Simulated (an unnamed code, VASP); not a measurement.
MoS2 in VASP and in the unnamed code

```
Mo S
1.0
     3.26994    0.00000    0.00000
    -1.63497    2.83185    0.00000
     0.00000    0.00000    6.39554
Mo S
1 2
Direct
  0.00000 0.00000 0.50000
  0.66667 0.33333 0.74468
  0.33333 0.66667 0.25532
```

Alike in both runs: task single point; functional LDA; k mesh 9 × 9 × 4; occupations fermi-dirac, width 0.05 eV; no spin polarisation.

|  | VASP | unnamed code |
| --- | --- | --- |
| version | VASP 6.6.1 | unnamed code |
| potentials or method | VASP PAW LDA potentials, release 64 (Mo_sv, S) | unnamed-code PAW |
| plane-wave cutoff (eV) | 520 | 420 |
| valence electrons in the cell | 26 | 26 |

|  | VASP | unnamed code | unnamed code less VASP |
| --- | --- | --- | --- |
| gap on the k mesh at the Fermi level (eV) | none | none | - |
| pressure (GPa) | -10.3 | -10.4 | -0.10 |
| traceless stress, the component that is largest in VASP (GPa) | 1.74 | 1.72 | -0.017 |
| rms of the force components (eV/Å) | 0.334 | 0.345 | +0.0106 |

LDA's correlation is that of Perdew and Zunger in VASP and of Perdew and Wang (1992) in the unnamed code. Atom by atom the forces differ by 0.011 eV/Å (rms over components). A gap of «none» marks a metal or a gap that the smearing closes.

Cost of the runs:

- unnamed code: 0.66 s of wall time on 2 threads of an Intel Xeon 6975P-C (Granite Rapids), started by `dft run input.yaml --threads 2 --pin off --max-ram 5632MiB --backend cpu --events-out ev --progress --plain --runs-dir out`.

Each time is that of a single run on a shared host, so it is rough. A run may also have computed things that aren't shown. The unnamed code was a development build.
